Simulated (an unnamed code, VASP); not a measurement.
**Two plane-wave programs on Sr3Ti4O11**

File INCAR:

```
ALGO = Normal
DIPOL = 0.5 0.5 0.500
EDIFF = 1E-6
EDIFFG = -0.02
ENCUT = 520
GGA = PS
IBRION = 2
IDIPOL = 3
ISIF = 2
ISMEAR = 0
KPAR = 4
LASPH = True
LCHARG = False
LDIPOL = True
LREAL = Auto
LWAVE = False
NELM = 100
NSW = 80
PREC = Accurate
SIGMA = 0.05
```

The input KPOINTS:

```
k-points
0
Gamma
  7 7 1
```

The input POSCAR:

```
Sr3Ti4O11
1.0
    3.8911201359      0.0000000000      0.0000000000
    0.0000000000      3.8911201359      0.0000000000
    0.0000000000      0.0000000000     26.6733604078
Ti O Sr
4 11 3
Direct
    0.5000000000      0.5000000000      0.2811794197
    0.5000000000      0.5000000000      0.4270598066
    0.5000000000      0.5000000000      0.5729401934
    0.5000000000      0.5000000000      0.7188205803
    0.0000000000      0.5000000000      0.2811794197
    0.5000000000      0.0000000000      0.2811794197
    0.5000000000      0.5000000000      0.3541196131
    0.0000000000      0.5000000000      0.4270598066
    0.5000000000      0.0000000000      0.4270598066
    0.5000000000      0.5000000000      0.5000000000
    0.0000000000      0.5000000000      0.5729401934
    0.5000000000      0.0000000000      0.5729401934
    0.5000000000      0.5000000000      0.6458803869
    0.0000000000      0.5000000000      0.7188205803
    0.5000000000      0.0000000000      0.7188205803
    0.0000000000      0.0000000000      0.3541196131
    0.0000000000      0.0000000000      0.5000000000
    0.0000000000      0.0000000000      0.6458803869
```

Input for the unnamed code:

```yaml
crystal:
  lattice:
    - [3.8911201359, 0.0, 0.0]
    - [0.0, 3.8911201359, 0.0]
    - [0.0, 0.0, 26.6733604078]
  atoms:
    - { symbol: Ti, position: [0.5, 0.5, 0.2811794197] }
    - { symbol: O, position: [0.0, 0.5, 0.2811794197] }
    - { symbol: O, position: [0.5, 0.0, 0.2811794197] }
    - { symbol: Sr, position: [0.0, 0.0, 0.3541196131] }
    - { symbol: O, position: [0.5, 0.5, 0.3541196131] }
    - { symbol: Ti, position: [0.5, 0.5, 0.4270598066] }
    - { symbol: O, position: [0.0, 0.5, 0.4270598066] }
    - { symbol: O, position: [0.5, 0.0, 0.4270598066] }
    - { symbol: Sr, position: [0.0, 0.0, 0.5] }
    - { symbol: O, position: [0.5, 0.5, 0.5] }
    - { symbol: Ti, position: [0.5, 0.5, 0.5729401934] }
    - { symbol: O, position: [0.0, 0.5, 0.5729401934] }
    - { symbol: O, position: [0.5, 0.0, 0.5729401934] }
    - { symbol: Sr, position: [0.0, 0.0, 0.6458803869] }
    - { symbol: O, position: [0.5, 0.5, 0.6458803869] }
    - { symbol: Ti, position: [0.5, 0.5, 0.7188205803] }
    - { symbol: O, position: [0.0, 0.5, 0.7188205803] }
    - { symbol: O, position: [0.5, 0.0, 0.7188205803] }
basis:
  ecutwfc: 420
kpoints:
  mp_grid: { grid: [7, 7, 1] }
hamiltonian:
  xc: pbesol
scf:
  occupations: { method: gaussian, width: 0.05 }
output:
  forces: true
  eigenvalues: true
  write_density: true
  write_potential: true
  elf: true
  volumetric_format: npy
relax:
  adjacent_minimum: "off"
  f_tol: 0.02
  max_steps: 60
efield:
  axis: 3
  dipole_correction: true
  ramp_width: 0.04
```

Alike in both runs: task relaxation of the atoms; functional PBEsol; k mesh 7 × 7 × 1; occupations gaussian, width 0.05 eV; no spin polarisation.

|  | VASP | unnamed code |
| --- | --- | --- |
| version | VASP 6.6.1 | unnamed code |
| potentials or method | VASP PAW PBE potentials, release 64 (Ti_sv, O, Sr_sv) | scalar-relativistic, plane waves, PAW |
| plane-wave cutoff (eV) | 520 | 420 |
| valence electrons in the cell | 144 | 144 |

The unnamed code gave:

```
gap on the k mesh at the Fermi level, each at its own relaxed structure (eV) : 1.17
```

Task: What did VASP give for the same quantities?

Result: gap on the k mesh at the Fermi level, each at its own relaxed structure (eV): 1.14.

VASP's potentials were made for PBE, not for PBEsol. The unnamed code's warnings: xc potential rough in thin density.

How long it took:

|  | unnamed code | VASP |
| --- | --- | --- |
| wall time | 132 s | not given |
| run on | 2 threads | 4 cores (one MPI rank each) |
| processor | Intel Xeon Platinum 8259CL (Skylake/Cascade Lake) | Intel Xeon Platinum 8259CL (Skylake/Cascade Lake) |
| launch command | `dft run input.yaml --threads 2 --pin off --max-ram 5120MiB --backend cpu --events-out ev --progress --plain --runs-dir out` | `mpirun -np 4 vasp_std > vasp.out` |

Each run was timed once on a host shared with other jobs, which can slow it. The unnamed code's time covers its whole relaxation, of 6 steps. The unnamed code was a development build.
